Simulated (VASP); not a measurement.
Here is a VASP 6.6.1 calculation.

File INCAR:

```
SYSTEM = N
PREC = Accurate
ENCUT = 520
EDIFF = 1E-6
ISMEAR = 0
SIGMA = 0.02
LREAL = .FALSE.
LASPH = .TRUE.
NELM = 100
ALGO = Normal
ISIF = 2
LWAVE = .FALSE.
LCHARG = .FALSE.
GGA = PS
NBANDS = 18
```

KPOINTS

```
Automatic mesh
0
G
  6 6 4
  0 0 0
```

POSCAR

```
N
1.0
    4.3671061469      0.0000000000      0.0000000000
   -2.1835530734      3.7820248642      0.0000000000
    0.0000000000      0.0000000000      7.2734479990
N
4
Direct
    0.3333333333      0.6666666667      0.3256165305
    0.3333333333      0.6666666667      0.1743834695
    0.6666666667      0.3333333333      0.8256165305
    0.6666666667      0.3333333333      0.6743834695
```

Potentials or basis: VASP PAW PBE potentials, release 64 (N).

The run is started by

```bash
$ cat potpaw_PBE.64/N/POTCAR > POTCAR
$ mpirun -np 1 vasp_std > vasp.out
```

What does it give for the pressure?

1.7 GPa.

Predict the largest force.

1.876 eV/Å.

Forces on the atoms (eV/Å):
```
N    0.000  0.000  1.876
N    0.000  0.000 -1.876
N    0.000  0.000  1.876
N    0.000  0.000 -1.876
```

Caveat: the cell differs from its parent crystal (strain along c alone, the other axes held: -2.0 %, then relaxed in part); the standard files for N, O and F lose accuracy on very short bonds; the stress differs along the axes, from -0 to 5 GPa; this functional lacks dispersion, which holds the molecules together, so the pressure and a relaxed volume are unreliable; the PAW data sets were made with another functional, which shifts forces and pressure a little.

Timing: the PBEsol single point behind this (4 atoms in its input) took 20 s of wall time on one MPI rank of AMD EPYC 9R45 (Zen 5). The host was shared with other jobs.
